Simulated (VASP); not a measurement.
# NaI (F-43m) in VASP: settings compared, part 2 of 2

VASP 6.6.1. The steps go on from the part before.

### 3 Single point, PBE

The input, INCAR:

```
ALGO = Normal
EDIFF = 1E-6
ENCUT = 520
GGA = PE
ISIF = 2
ISMEAR = 0
LASPH = True
LCHARG = False
LREAL = False
LWAVE = False
NBANDS = 14
NELM = 60
PREC = Accurate
SIGMA = 0.01
```

The input, KPOINTS:

```
k-points
0
Gamma
  6 6 6
```

The input, POSCAR:

```
NaI
1.0
    0.0000000000      3.5431917333      3.5431917333
    3.5431917333      0.0000000000      3.5431917333
    3.5431917333      3.5431917333      0.0000000000
Na I
1 1
Direct
    0.0000000000      0.0000000000      0.0000000000
    0.2500000000      0.2500000000      0.2500000000
```

Potentials or basis: VASP PAW PBE potentials, release 64 (Na_pv, I).

On the command line:

```sh
> cat potpaw_PBE.64/Na_pv/POTCAR potpaw_PBE.64/I/POTCAR > POTCAR
> mpirun -np 1 vasp_std > vasp.out
```

OUTCAR:

```text
EDIFF = 1E-6
   ENCUT = 520
   GGA = PE
   ISIF = 2
   ISMEAR = 0
   LASPH = True
   LREAL = False
   NELM = 60
   PREC = Accurate

 ion  position               nearest neighbor table
   1  0.000  0.000  0.000-   2 3.07   2 3.07   2 3.07   2 3.07
   2  0.250  0.250  0.250-   1 3.07   1 3.07   1 3.07   1 3.07

  LATTYP: Found a face centered cubic cell.
 ALAT       =     7.0863834666

  Lattice vectors:

 A1 = (   0.0000000000,   3.5431917333,   3.5431917333)
[... 448 lines left out ...]
------------------------ aborting loop because EDIFF is reached ----------------------------------------

  FORCE on cell =-STRESS in cart. coord.  units (eV):
  Direction    XX          YY          ZZ          XY          YZ          ZX
  --------------------------------------------------------------------------------------
  -------------------------------------------------------------------------------------
  Total        0.2115789      0.2115789      0.2115789      0.0000000      0.0000000     -0.0000000
  in kB        3.8103863      3.8103863      3.8103863      0.0000000      0.0000000     -0.0000000
  external PRESSURE =       3.8103863 kB  Pullay stress =       0.0000000 kB

 VOLUME and BASIS-vectors are now :
 -----------------------------------------------------------------------------
  energy-cutoff  :      520.00
  volume of cell :       88.96
      direct lattice vectors                 reciprocal lattice vectors
     0.000000000  3.543191733  3.543191733    -0.141115705  0.141115705  0.141115705
     3.543191733  0.000000000  3.543191733     0.141115705 -0.141115705  0.141115705
     3.543191733  3.543191733  0.000000000     0.141115705  0.141115705 -0.141115705

 POSITION                                       TOTAL-FORCE (eV/Angst)
 -----------------------------------------------------------------------------------
      0.00000      0.00000      0.00000        -0.000000     -0.000000     -0.000000
      1.77160      1.77160      1.77160         0.000000      0.000000      0.000000
 -----------------------------------------------------------------------------------
    total drift:                                0.000001      0.000001      0.000001

  FREE ENERGIE OF THE ION-ELECTRON SYSTEM (eV)
  ---------------------------------------------------
  free  energy   TOTEN  =        -5.2901977364 eV

  energy  without entropy=       -5.2901977364  energy(sigma->0) =       -5.29019774
```

OSZICAR:

```text
N       E                     dE             d eps       ncg     rms          rms(c)
DAV:   1     0.826851976698E+02    0.82685E+02   -0.63580E+03   448   0.839E+02
DAV:   2     0.189692133593E+01   -0.80788E+02   -0.74002E+02   502   0.202E+02
DAV:   3    -0.519782213774E+01   -0.70947E+01   -0.70581E+01   580   0.605E+01
DAV:   4    -0.538587622061E+01   -0.18805E+00   -0.18803E+00   590   0.103E+01
DAV:   5    -0.538894645169E+01   -0.30702E-02   -0.30702E-02   624   0.124E+00    0.164E+00
DAV:   6    -0.528853856861E+01    0.10041E+00   -0.13138E-01   520   0.169E+00    0.113E+00
DAV:   7    -0.528048691703E+01    0.80517E-02   -0.10457E-01   532   0.138E+00    0.707E-01
DAV:   8    -0.528996941177E+01   -0.94825E-02   -0.10470E-02   490   0.661E-01    0.212E-01
DAV:   9    -0.528979932030E+01    0.17009E-03   -0.22785E-04   568   0.133E-01    0.675E-02
DAV:  10    -0.529017662100E+01   -0.37730E-03   -0.45681E-04   484   0.130E-01    0.194E-02
DAV:  11    -0.529019467816E+01   -0.18057E-04   -0.45344E-05   574   0.533E-02    0.520E-03
DAV:  12    -0.529019714579E+01   -0.24676E-05   -0.39990E-06   544   0.112E-02    0.296E-03
DAV:  13    -0.529019773638E+01   -0.59059E-06   -0.67482E-07   574   0.460E-03
   1 F= -.52901977E+01 E0= -.52901977E+01  d E =-.162956E-21
```

Wall time 16 s (1 thread of Intel Xeon 6975P-C (Granite Rapids), shared host); peak memory 0.24 GiB.

Results:

| Item | Value |
| --- | --- |
| Free energy | -5.2902 eV |
| Pressure | 0.4 GPa |
| Band gap on the k mesh | 3.82 eV |

Caveat: the structure was generated, so it needn't be the stable form of NaI; spin-orbit coupling is left out, which moves the levels of the heavy elements.

### 4 Single point, HSE06

POSCAR is that of step 3.

The input, INCAR.step1:

```
SYSTEM = NaI
PREC     = Accurate       ! precision mode
ENCUT    = 520            ! plane-wave cutoff, eV
EDIFF    = 1E-5           ! SCF threshold, eV
ISMEAR   = 0              ! smearing method
SIGMA    = 0.01           ! smearing width, eV
LREAL    = .False.        ! projectors in reciprocal space
LASPH    = .True.         ! aspherical terms in the spheres
NELM     = 100            ! most SCF steps
ALGO     = Normal         ! electronic algorithm
ISIF     = 2              ! what is computed and relaxed
LWAVE    = .True.         ! write WAVECAR
LCHARG   = .False.        ! write CHGCAR
NBANDS   = 14             ! bands
GGA      = PE             ! functional
```

The input, INCAR.step2:

```
SYSTEM = NaI
PREC     = Accurate       ! precision mode
ENCUT    = 520            ! plane-wave cutoff, eV
EDIFF    = 1E-6           ! SCF threshold, eV
ISMEAR   = 0              ! smearing method
SIGMA    = 0.01           ! smearing width, eV
LREAL    = .False.        ! projectors in reciprocal space
LASPH    = .True.         ! aspherical terms in the spheres
NELM     = 100            ! most SCF steps
ALGO     = Normal         ! electronic algorithm
ISIF     = 2              ! what is computed and relaxed
LWAVE    = .False.        ! write WAVECAR
LCHARG   = .False.        ! write CHGCAR
GGA      = PE             ! functional
LHFCALC  = .True.         ! exact exchange
HFSCREEN = 0.2079         ! screening, 1/A
PRECFOCK = Normal       
NBANDS   = 14             ! bands
ISTART   = 1
```

The input, KPOINTS:

```
regular mesh
0
Gamma
  4 4 4
  0 0 0
```

On the command line:

```sh
> cat potpaw_PBE.64/Na_pv/POTCAR potpaw_PBE.64/I/POTCAR > POTCAR
> cp INCAR.step1 INCAR
> mpirun -np 1 vasp_std > vasp.out
> cp INCAR.step2 INCAR
> mpirun -np 1 vasp_std > vasp.out
```

Wall time 4.1 min (1 thread of Intel Xeon 6975P-C (Granite Rapids), shared host); peak memory 0.34 GiB.

The run converged. Its results:

| Property | Result |
| --- | --- |
| Free energy | -6.1521 eV |
| Pressure | 0.2 GPa |
| Band gap on the k mesh | 4.80 eV |

Levels at points of the mesh, in eV from the valence-band top:
```
           k point  band 3  band 4  band 5  band 6  band 7  band 8  band 9  band 10  band 11  band 12
(0.00, 0.00, 0.00)  -24.40  -11.32    0.00    0.00    0.00    4.80    9.01     9.01     9.01    10.85
(0.50, 0.00, 0.00)  -24.40  -11.17   -1.29   -0.14   -0.14    6.45    8.74     8.74     8.74    11.68
(0.50, 0.50, 0.00)  -24.40  -11.12   -1.19   -0.43   -0.43    6.12    7.24    10.19    11.63    11.63
```

Caveat: the structure was generated, so it needn't be the stable form of NaI; the PAW data sets were made with another functional, which shifts forces and pressure a little; spin-orbit coupling is left out, which moves the levels of the heavy elements.

### 5 Single point, PBE0

POSCAR is that of step 4.

The input, INCAR.step1:

```
SYSTEM = NaI
PREC = Accurate ; ENCUT = 520
EDIFF = 1E-5 ; ISMEAR = 0
SIGMA = 0.01 ; LREAL = .False.
LASPH = .True. ; NELM = 80
ALGO = Normal ; ISIF = 2
LWAVE = .True. ; GGA = PE
NBANDS = 14
```

The input, INCAR.step2:

```
SYSTEM = NaI
PREC = Accurate ; ENCUT = 520
EDIFF = 1E-6 ; ISMEAR = 0
SIGMA = 0.01 ; LREAL = .False.
LASPH = .True. ; NELM = 80
ALGO = Normal ; ISIF = 2
LWAVE = .False. ; LCHARG = .True.
GGA = PE ; LHFCALC = .True.
AEXX = 0.25 ; PRECFOCK = Normal
LELF = .True. ; LVHAR = .True.
ISTART = 1 ; NBANDS = 14
```

KPOINTS is that of step 4.

On the command line:

```sh
> cat potpaw_PBE.64/Na_pv/POTCAR potpaw_PBE.64/I/POTCAR > POTCAR
> cp INCAR.step1 INCAR
> mpirun -np 1 vasp_std > vasp.out
> cp INCAR.step2 INCAR
> mpirun -np 1 vasp_std > vasp.out
```

Wall time 3.5 min (1 thread of Intel Xeon 6975P-C (Granite Rapids), shared host); peak memory 0.25 GiB.

The run converged. Its results:

```
Free energy            : -6.6688 eV
Pressure               : 0.2 GPa
Band gap on the k mesh : 5.52 eV
```

Levels at points of the mesh, in eV from the valence-band top:
```csv
k point,band 5,band 6,band 7,band 8,band 9,band 10
"(0.00, 0.00, 0.00)",0.00,0.00,0.00,5.52,9.76,9.76
"(0.50, 0.00, 0.00)",-1.32,-0.15,-0.15,7.19,9.48,9.49
"(0.50, 0.50, 0.00)",-1.22,-0.44,-0.44,6.84,7.99,10.96
```

Caveat: the structure was generated, so it needn't be the stable form of NaI; the PAW data sets were made with another functional, which shifts forces and pressure a little; spin-orbit coupling is left out, which moves the levels of the heavy elements.

### 6 Overview

```tsv
level	k mesh	grid for exact exchange (PRECFOCK)	share of exact exchange	screening parameter	gap on the mesh (eV)	pressure (GPa)
r2SCAN	4 × 4 × 4	-	-	-	4.42	-0.1
PBE	6 × 6 × 6	-	-	-	3.82	0.4
HSE06	4 × 4 × 4	Normal	0.25	0.2079 1/Å	4.80	0.2
PBE0	4 × 4 × 4	Normal	0.25	-	5.52	0.2
```

Alike in all rows: task single point; potentials or basis VASP PAW PBE potentials, release 64 (Na_pv, I); no spin polarisation; cell as given; cutoff (eV) 520; smearing gaussian 0.01 eV.

On the cell as given the gap runs from 3.82 eV (PBE) to 5.52 eV (PBE0); the meshes differ, which moves gaps too. The pressure there spans -0.1 GPa (r2SCAN) to 0.4 GPa (PBE); a positive pressure means that this level wants a larger cell, a negative one a smaller.

Caveats: the structure was generated, so it needn't be the stable form of NaI; spin-orbit coupling is left out, which moves the levels of the heavy elements; the PAW data sets were made with another functional, which shifts forces and pressure a little (at least some runs).

Total energies depend on the potentials used, so only differences within one code and one set of settings carry meaning.
